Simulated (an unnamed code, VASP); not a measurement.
# Sn2O: VASP beside the unnamed code

```xyz
3
Lattice="2.7343 0.0000 0.0000 -1.3671 2.3680 0.0000 0.0000 0.0000 4.4598" Properties=species:S:1:pos:R:3 pbc="T T T"
Sn    1.3671    0.7893    1.1992
Sn    0.0000    1.5786    3.2606
O     0.0000    0.0000    0.0000
```

Alike in both runs: task relaxation of cell and atoms; functional r2SCAN; k mesh 12 × 12 × 4; occupations gaussian, width 0.1 eV; no spin polarisation.

```csv
,VASP,unnamed code
version,VASP 6.6.1,unnamed code
potentials or method,"VASP PAW PBE potentials, release 64 (Sn_d, O)","scalar-relativistic, plane waves, PAW"
plane-wave cutoff (eV),660,500
valence electrons in the cell,34,34
```

|  | VASP | unnamed code | unnamed code less VASP |
| --- | --- | --- | --- |
| gap on the k mesh at the Fermi level, each at its own relaxed structure (eV) | none | none | - |
| relaxed volume (Å³/atom) | 18.66 | 19.88 | +1.218 |
| relaxed length of the cell vector where the two differ most in proportion (Å) | 6.235 | 6.790 | +0.5549 |

VASP's potentials were made for PBE, not for r2SCAN. A gap of «none» marks a metal or a gap that the smearing closes. One of these differences is far larger than is usual between the two programs; its cause wasn't traced.

Noted on VASP's run: the volume moved by over 15 %.

Run times:

- unnamed code: 118 s of wall time on 1 thread of a virtual AMD Turin (Zen 5), started by `dft run input.yaml --threads 1 --pin off --max-ram 2560MiB --backend cpu --events-out ev --progress --plain --runs-dir out`.

Each time is that of a single run on a shared host, so it is rough. The unnamed code's time covers its whole relaxation, of 17 steps. The unnamed code was a development build. These times show the scale of the cost.
